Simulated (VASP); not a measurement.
# CaS in VASP: single point with PBEsol

Aim: the single point of CaS with PBEsol.

All numbers are computed with VASP 6.6.1; they aren't measurements. Logs are shortened: lines on timing, memory, paths and dates and some standing lists are left out, and cuts for length are marked.

## (1) The cell of the first run

The cell holds a slab with vacuum, 24 atoms: a = 3.983 Å, b = 5.633 Å, c = 34.908 Å, α = 90.00°, β = 90.00°, γ = 90.00°.

## (2) Single point, PBEsol

INCAR

```
PREC = Accurate ; ENCUT = 400
EDIFF = 1E-6 ; ISMEAR = -1
SIGMA = 0.05 ; LREAL = F
LASPH = T ; NELM = 120
ALGO = Normal ; ISIF = 2
LWAVE = F ; LCHARG = F
GGA = PS ; NBANDS = 114
GGA_COMPAT = F ; NELMDL = -8
```

KPOINTS

```
Automatic mesh
0
Gamma
  6 4 1
```

POSCAR

```
CaS
1.0
    2.8166090000     -2.8166090000      0.0000000000
    0.0000000000      0.0000000000      5.6332190000
  -24.6837400000    -24.6837400000      0.0000000000
S Ca
12 12
Direct
    0.5004460000      0.0006580000      0.8138460000
    0.5003640000      0.0006040000      0.5856740000
    0.5004210000      0.0003370000      0.3574520000
    0.5004110000      0.0007020000      0.6998040000
    0.5003990000      0.0004050000      0.4715520000
    0.5004500000      0.0002560000      0.2430690000
    0.0003740000      0.5006690000      0.6426150000
    0.0003400000      0.5003650000      0.4144010000
    0.0002910000      0.5002180000      0.1862380000
    0.0003240000      0.5006770000      0.7569910000
    0.0003920000      0.5004900000      0.5285200000
    0.0004220000      0.5002670000      0.3002710000
    0.0003830000      0.0007550000      0.6432110000
    0.0003680000      0.0004160000      0.4147070000
    0.0004450000      0.0003430000      0.1911760000
    0.0003920000      0.0006840000      0.7594830000
    0.0003710000      0.0005940000      0.5287290000
    0.0003780000      0.0003800000      0.3014490000
    0.5002950000      0.5006430000      0.8088940000
    0.5004410000      0.5007130000      0.5853540000
    0.5003620000      0.5003770000      0.3568580000
    0.5003140000      0.5007590000      0.6986200000
    0.5002830000      0.5004850000      0.4713420000
    0.5003350000      0.5003280000      0.2405960000
```

Potentials or basis: VASP PAW PBE potentials, release 64 (S, Ca_sv).

Launch:

```bash
$ cat potpaw_PBE.64/S/POTCAR potpaw_PBE.64/Ca_sv/POTCAR > POTCAR
$ mpirun -np 1 vasp_std > vasp.out
```

OUTCAR:

```text
PREC = Accurate
   ENCUT = 400
   EDIFF = 1E-6
   ISMEAR = -1
   LREAL = F
   LASPH = T
   NELM = 120
   ISIF = 2
   GGA = PS
   NELMDL = -8

 ion  position               nearest neighbor table
   1  0.500  0.001  0.814-  16 2.75  16 2.75  19 2.82  19 2.82
   2  0.500  0.001  0.586-  17 2.81  17 2.81  20 2.82  20 2.82  13 2.83  13 2.83
   3  0.500  0.000  0.357-  18 2.79  18 2.79  21 2.82  21 2.82  14 2.82  14 2.82
   4  0.500  0.001  0.700-  13 2.81  13 2.81  22 2.82  22 2.82  16 2.88  16 2.88
   5  0.500  0.000  0.472-  14 2.81  14 2.81  23 2.82  23 2.82  17 2.82  17 2.82
   6  0.500  0.000  0.243-  15 2.69  15 2.69  24 2.82  24 2.82  18 2.85  18 2.85
   7  0.000  0.501  0.643-  22 2.79  22 2.79  13 2.82  13 2.82  20 2.82  20 2.82
   8  0.000  0.500  0.414-  23 2.81  23 2.81  14 2.82  14 2.82  21 2.83  21 2.83
   9  0.000  0.500  0.186-  24 2.75  24 2.75  15 2.82  15 2.82
  10  0.000  0.501  0.757-  19 2.69  19 2.69  16 2.82  16 2.82  22 2.85  22 2.85
  11  0.000  0.500  0.529-  20 2.81  20 2.81  17 2.82  17 2.82  23 2.82  23 2.82
  12  0.000  0.500  0.300-  21 2.80  21 2.81  18 2.82  18 2.82  24 2.88  24 2.88
  13  0.000  0.001  0.643-   4 2.81   4 2.81   7 2.82   7 2.82   2 2.83   2 2.83
  14  0.000  0.000  0.415-   5 2.81   5 2.81   8 2.82   8 2.82   3 2.82   3 2.82
  15  0.000  0.000  0.191-   6 2.69   6 2.69   9 2.82   9 2.82
  16  0.000  0.001  0.759-   1 2.75   1 2.75  10 2.82  10 2.82   4 2.88   4 2.88
  17  0.000  0.001  0.529-   2 2.81   2 2.81  11 2.82  11 2.82   5 2.82   5 2.82
  18  0.000  0.000  0.301-   3 2.79   3 2.79  12 2.82  12 2.82   6 2.85   6 2.85
  19  0.500  0.501  0.809-  10 2.69  10 2.69   1 2.82   1 2.82
  20  0.500  0.501  0.585-  11 2.81  11 2.81   2 2.82   2 2.82   7 2.82   7 2.82
  21  0.500  0.500  0.357-  12 2.80  12 2.81   3 2.82   3 2.82   8 2.83   8 2.83
  22  0.500  0.501  0.699-   7 2.79   7 2.79   4 2.82   4 2.82  10 2.85  10 2.85
  23  0.500  0.500  0.471-   8 2.81   8 2.81   5 2.82   5 2.82  11 2.82  11 2.82
  24  0.500  0.500  0.241-   9 2.75   9 2.75   6 2.82   6 2.82  12 2.88  12 2.88

  LATTYP: Found a simple orthorhombic cell.
 ALAT       =     3.9832866477
 B/A-ratio  =     1.4142138134
 C/A-ratio  =     8.7636374094

  Lattice vectors:

 A1 = (   2.8166090000,  -2.8166090000,   0.0000000000)
 A2 = (   0.0000000000,   0.0000000000,   5.6332190000)
 A3 = ( -24.6837400000, -24.6837400000,   0.0000000000)

Analysis of symmetry for initial positions (statically):
=====================================================================
 Subroutine PRICEL returns:
 Original cell was already a primitive cell.

 Routine SETGRP: Setting up the symmetry group for a
 simple orthorhombic supercell.

 Subroutine GETGRP returns: Found  1 space group operations
 (whereof  1 operations were pure point group operations)
 out of a pool of  8 trial point group operations.

The static configuration has the point symmetry C_1 .

[... 157 lines left out ...]
   NUPDOWN=      -1.0000    fix difference up-down
   EMIN   =  10.00;   EMAX   =-10.00  energy-range for DOS
   EFERMI =   0.00;   METHOD = LEGACY
   ISMEAR =    -1;   SIGMA  =   0.05  broadening in eV -4-tet -1-fermi 0-gaus
   EFERMI_NEDOS =   21; number of points for ismear=-14 and -15
   IALGO  =     38    algorithm
   IMIX   =      4    mixing-type and parameters
     AMIX     =   0.40;   BMIX     =  1.00
     AMIX_MAG =   1.60;   BMIX_MAG =  1.00
  volume/ion in A,a.u.               =      32.64       220.25
  Fermi-wavevector in a.u.,A,eV,Ry     =   1.024552  1.936122 14.282118  1.049706
  Thomas-Fermi vector in A             =   2.158345
   LORBIT       =      0    0 simple, 1 ext, 2 COOP (PROOUT), +10 PAW based schemes
   GGA     = PS    functional components
   LHFCALC =     F    Hartree Fock is set to
   AEXX    =    0.0000 exact exchange contribution
   IVDW    =     0    specifies the selected vdW correction
   LEPSILON=     F    determine dielectric tensor
   LRPA    =     F    only Hartree local field effects (RPA)
 non-spin polarized calculation
  energy-cutoff  :      400.00
  volume of cell :      783.29
 maximum number of plane-waves:     14306
 NGX is ok and might be reduce to    28

 number of electron     191.9999993 magnetization

 Free energy of the ion-electron system (eV)
  ---------------------------------------------------
  ext. energy  EPLUGINS =         0.00000000
  ---------------------------------------------------
  free energy    TOTEN  =      -128.14173296 eV

  energy without entropy =     -128.14173296  energy(sigma->0) =     -128.14173296

 E-fermi :   1.7957     XC(G=0):  -6.9887

 val. band max:        0.8946377177   @ k =   0.0000   0.0000   0.0000
 cond. band min:       2.6963490681   @ k =   0.5000   0.0000   0.0000
 fundamental gap:      1.8017113504
 Fermi energy:         1.7956861321

 k-point     1 :       0.0000    0.0000    0.0000
  band No.  band energies     occupation
      1     -39.2739      2.00000
      2     -39.2737      2.00000
      3     -38.5465      2.00000
      4     -38.5448      2.00000
      5     -38.4454      2.00000
      6     -38.4437      2.00000
[... 1543 lines left out ...]
    107       5.3491      0.00000
    108       5.3491      0.00000
 [bands above 108 left out]

------------------------ aborting loop because EDIFF is reached ----------------------------------------

  FORCE on cell =-STRESS in cart. coord.  units (eV):
  Direction    XX          YY          ZZ          XY          YZ          ZX
  --------------------------------------------------------------------------------------
  -------------------------------------------------------------------------------------
  Total        2.2392896      2.2387938     -6.1657548     -1.6058332      0.0073363      0.0073726
  in kB        4.5803292      4.5793151    -12.6116723     -3.2846331      0.0150059      0.0150802
  external PRESSURE =      -1.1506760 kB  Pullay stress =       0.0000000 kB

 VOLUME and BASIS-vectors are now :
 -----------------------------------------------------------------------------
  energy-cutoff  :      400.00
  volume of cell :      783.29
      direct lattice vectors                 reciprocal lattice vectors
     2.816609000 -2.816609000  0.000000000     0.177518427 -0.177518427  0.000000000
     0.000000000  0.000000000  5.633219000     0.000000000  0.000000000  0.177518396
   -24.683740000-24.683740000  0.000000000    -0.020256250 -0.020256250  0.000000000

 POSITION                                       TOTAL-FORCE (eV/Angst)
 -----------------------------------------------------------------------------------
    -18.67920    -21.49832      0.00371        -0.016633     -0.015388      0.000022
    -13.04729    -15.86595      0.00340        -0.000342     -0.000893      0.001694
     -7.41376    -10.23274      0.00190        -0.001166      0.000016      0.000658
    -15.86432    -18.68324      0.00395        -0.003743     -0.002941      0.000610
    -10.23024    -13.04910      0.00228        -0.000309      0.000635      0.001859
     -4.59028     -7.40942      0.00144        -0.011725     -0.010471      0.001468
[... 16 lines left out ...]
    -10.22538    -13.04358      2.81934         0.000960     -0.000999     -0.001325
     -4.52956     -7.34806      2.81846         0.000927      0.000384     -0.001562
 -----------------------------------------------------------------------------------
    total drift:                                0.000014      0.000019      0.000020

  FREE ENERGIE OF THE ION-ELECTRON SYSTEM (eV)
  ---------------------------------------------------
  free  energy   TOTEN  =      -128.1417329621 eV

  energy  without entropy=     -128.1417329559  energy(sigma->0) =     -128.14173296
```

OSZICAR:

```text
N       E                     dE             d eps       ncg     rms          rms(c)
DAV:   1     0.170925752268E+04    0.17093E+04   -0.80600E+04  3680   0.125E+03
DAV:   2     0.337109689338E+02   -0.16755E+04   -0.16314E+04  3918   0.391E+02
DAV:   3    -0.118026265331E+03   -0.15174E+03   -0.15037E+03  4424   0.940E+01
[... 21 lines left out ...]
DAV:  25    -0.128141707398E+03   -0.45910E-04   -0.26423E-06  2504   0.167E-03    0.130E-03
DAV:  26    -0.128141725515E+03   -0.18118E-04   -0.61812E-07  2272   0.937E-04    0.812E-04
DAV:  27    -0.128141731110E+03   -0.55943E-05   -0.24065E-07  2256   0.777E-04    0.428E-04
DAV:  28    -0.128141732779E+03   -0.16694E-05   -0.12615E-07  2208   0.528E-04    0.528E-04
DAV:  29    -0.128141732962E+03   -0.18294E-06   -0.37520E-08  2216   0.393E-04
   1 F= -.12814173E+03 E0= -.12814173E+03  d E =-.617135E-08
```

Run time: 32 min. Hardware: 1 thread of Intel Xeon Platinum 8488C (Sapphire Rapids), shared host; peak memory 0.92 GiB.

Results:

```yaml
Free_energy: -128.1417 eV
Largest_force: 0.025 eV/Å
Band_gap_on_the_k_mesh: 1.80 eV (least direct gap 1.84 eV)
```

Forces on the atoms (eV/Å):
```
S   -0.017 -0.015  0.000
S    0.000 -0.001  0.002
S   -0.001  0.000  0.001
S   -0.004 -0.003  0.001
S    0.000  0.001  0.002
S   -0.012 -0.010  0.001
S    0.001  0.001  0.001
S    0.002  0.002  0.001
S    0.017  0.016  0.002
S    0.009  0.009  0.000
S    0.000  0.001  0.002
S    0.003  0.004  0.002
Ca   0.000  0.000 -0.002
Ca  -0.001 -0.002 -0.001
Ca   0.017  0.018 -0.001
Ca   0.000  0.000  0.000
Ca   0.000  0.000 -0.002
Ca   0.000 -0.001 -0.002
Ca  -0.016 -0.017  0.000
Ca  -0.001  0.000 -0.003
Ca  -0.001 -0.001 -0.001
Ca   0.002  0.001 -0.001
Ca   0.001 -0.001 -0.001
Ca   0.001  0.000 -0.002
```

Caveat: there is no dipole correction, which matters where the two faces differ; the PAW data sets were made with another functional, which shifts forces and pressure a little.
